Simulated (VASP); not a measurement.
# CaO (Fm-3m) in VASP: further runs, part 2 of 2

VASP 6.6.1. Earlier steps stand in the parts before.

**5. Single point, r2SCAN**

This run uses another cell than the first one, of 11.33 Å³/atom.

Input file POSCAR:

```
CaO
1.0
    0.0000000000      2.2457549909      2.2457549909
    2.2457549909      0.0000000000      2.2457549909
    2.2457549909      2.2457549909      0.0000000000
Ca O
1 1
Direct
    0.0000000000      0.0000000000      0.0000000000
    0.5000000000      0.5000000000      0.5000000000
```

Input file INCAR.step1:

```
SYSTEM = CaO
  ALGO = Normal
  EDIFF = 1E-5
  ENCUT = 660
  GGA = PE
  GGA_COMPAT = .False.
  ISMEAR = 0
  LASPH = .True.
  LCHARG = .False.
  LREAL = .False.
  LWAVE = .True.
  NBANDS = 15
  NELM = 120
  PREC = Accurate
  SIGMA = 0.1
```

Input file INCAR.step2:

```
SYSTEM = CaO
  ALGO = Normal
  EDIFF = 1E-6
  ENCUT = 660
  GGA_COMPAT = .False.
  ISIF = 2
  ISMEAR = 0
  ISTART = 1
  LASPH = .True.
  LCHARG = .False.
  LMIXTAU = .True.
  LREAL = .False.
  LWAVE = .False.
  METAGGA = R2SCAN
  NBANDS = 15
  NELM = 120
  PREC = Accurate
  SIGMA = 0.1
```

Input file KPOINTS:

```
k-points
0
Gamma
  8 8 8
  0 0 0
```

Potentials or basis: VASP PAW PBE potentials, release 64 (Ca_sv, O).

Started as:

```console
cat potpaw_PBE.64/Ca_sv/POTCAR potpaw_PBE.64/O/POTCAR > POTCAR
cp INCAR.step1 INCAR
mpirun -np 1 vasp_std > vasp.out
cp INCAR.step2 INCAR
mpirun -np 1 vasp_std > vasp.out
```

OUTCAR:

```text
SYSTEM = CaO
   EDIFF = 1E-6
   ENCUT = 660
   ISIF = 2
   ISMEAR = 0
   ISTART = 1
   LASPH = .True.
   LREAL = .False.
   METAGGA = R2SCAN
   NELM = 120
   PREC = Accurate

 ion  position               nearest neighbor table
   1  0.000  0.000  0.000-   2 2.25   2 2.25   2 2.25   2 2.25   2 2.25   2 2.25
   2  0.500  0.500  0.500-   1 2.25   1 2.25   1 2.25   1 2.25   1 2.25   1 2.25

  LATTYP: Found a face centered cubic cell.
 ALAT       =     4.4915099818

  Lattice vectors:

 A1 = (   0.0000000000,   2.2457549909,   2.2457549909)
 A2 = (   2.2457549909,   0.0000000000,   2.2457549909)
 A3 = (   2.2457549909,   2.2457549909,   0.0000000000)

Analysis of symmetry for initial positions (statically):
=====================================================================
 Subroutine PRICEL returns:
 Original cell was already a primitive cell.

 Routine SETGRP: Setting up the symmetry group for a
 face centered cubic supercell.

 Subroutine GETGRP returns: Found 48 space group operations
 (whereof 48 operations were pure point group operations)
 out of a pool of 48 trial point group operations.

The static configuration has the point symmetry O_h .

[... 176 lines left out ...]
      8       3.3028      2.00000
      9      10.5975      0.00000
     10      10.5975      0.00000
     11      10.5975      0.00000
     12      10.6644      0.00000
     13      12.5787      0.00000
     14      12.5787      0.00000
[... 401 lines left out ...]
      2     -16.7400      2.00000
      3     -15.1284      2.00000
      4     -14.9080      2.00000
      5     -11.7032      2.00000
      6       0.9483      2.00000
      7       1.9298      2.00000
      8       1.9919      2.00000
      9      11.4936      0.00000
     10      11.5874      0.00000
     11      13.9880      0.00000
     12      14.6624      0.00000
     13      16.0223      0.00000
     14      18.1998      0.00000
     15      21.1270      0.00000

 [... further k-points ...]

------------------------ aborting loop because EDIFF is reached ----------------------------------------

  FORCE on cell =-STRESS in cart. coord.  units (eV):
  Direction    XX          YY          ZZ          XY          YZ          ZX
  --------------------------------------------------------------------------------------
  -------------------------------------------------------------------------------------
  Total        5.2549887      5.2549887      5.2549887     -0.0000000     -0.0000000     -0.0000000
  in kB      371.6766310    371.6766310    371.6766310     -0.0000000     -0.0000000     -0.0000000
  external PRESSURE =     371.6766310 kB  Pullay stress =       0.0000000 kB

 VOLUME and BASIS-vectors are now :
 -----------------------------------------------------------------------------
  energy-cutoff  :      660.00
  volume of cell :       22.65
      direct lattice vectors                 reciprocal lattice vectors
     0.000000000  2.245754991  2.245754991    -0.222642275  0.222642275  0.222642275
     2.245754991  0.000000000  2.245754991     0.222642275 -0.222642275  0.222642275
     2.245754991  2.245754991  0.000000000     0.222642275  0.222642275 -0.222642275

 POSITION                                       TOTAL-FORCE (eV/Angst)
 -----------------------------------------------------------------------------------
      0.00000      0.00000      0.00000        -0.000000      0.000000      0.000000
      2.24575      2.24575      2.24575         0.000000      0.000000     -0.000000
 -----------------------------------------------------------------------------------
    total drift:                                0.000000      0.000000      0.000000

  FREE ENERGIE OF THE ION-ELECTRON SYSTEM (eV)
  ---------------------------------------------------
  free  energy   TOTEN  =       -18.9542712639 eV

  energy  without entropy=      -18.9542712639  energy(sigma->0) =      -18.95427126
```

Wall time 1.7 min (1 thread of Intel Xeon 8481C, shared host); peak memory 0.17 GiB.

What came out:

```
Free energy            : -18.9543 eV
Pressure               : 37.2 GPa
Band gap on the k mesh : 4.02 eV (least direct gap 4.30 eV)
```

Levels at points of the mesh, in eV from the valence-band top:
```tsv
k point	band 4	band 5	band 6	band 7	band 8	band 9	band 10	band 11	band 12	band 13
(0.00, 0.00, 0.00)	-17.97	-16.87	0.00	0.00	0.00	7.29	7.29	7.29	7.36	9.28
(0.50, 0.00, 0.00)	-18.05	-14.42	-3.12	-1.69	-1.69	8.69	10.19	10.19	10.95	13.03
(0.50, 0.50, 0.00)	-18.41	-16.74	-1.06	-0.28	-0.28	4.02	10.41	10.80	11.67	11.67
```

Caveat: the cell stands under pressure; the PAW data sets were made with another functional, which shifts forces and pressure a little. A k mesh can miss the band edges.

**6. Summary**

```tsv
task	cell	k mesh	smearing	gap on the mesh (eV)	pressure (GPa)
relaxation of cell and atoms	relaxed from a = 3.390 Å, angles 60.0°, 2 atoms	8 × 8 × 8	gaussian 0.01 eV	4.19	0.0
single point	a = 3.176 Å, angles 60.0°, 2 atoms	10 × 10 × 10	gaussian 0.02 eV	4.02	37.1
relaxation of cell and atoms	relaxed to 35 GPa from a = 3.176 Å, angles 60.0°, 2 atoms	10 × 10 × 10	gaussian 0.01 eV	4.03	35.0
single point	a = 3.176 Å, angles 60.0°, 2 atoms	8 × 8 × 8	gaussian 0.1 eV	4.02	37.2
```

Alike in all rows: level r2SCAN; potentials or basis VASP PAW PBE potentials, release 64 (Ca_sv, O); no spin polarisation; cutoff (eV) 660.

Caveats: the PAW data sets were made with another functional, which shifts forces and pressure a little; the cell stands under pressure (at least some runs); the cell is relaxed towards a set pressure, so the run minimises the enthalpy, not the energy (at least some runs).

Total energies depend on the potentials used, so only differences within one code and one set of settings carry meaning.
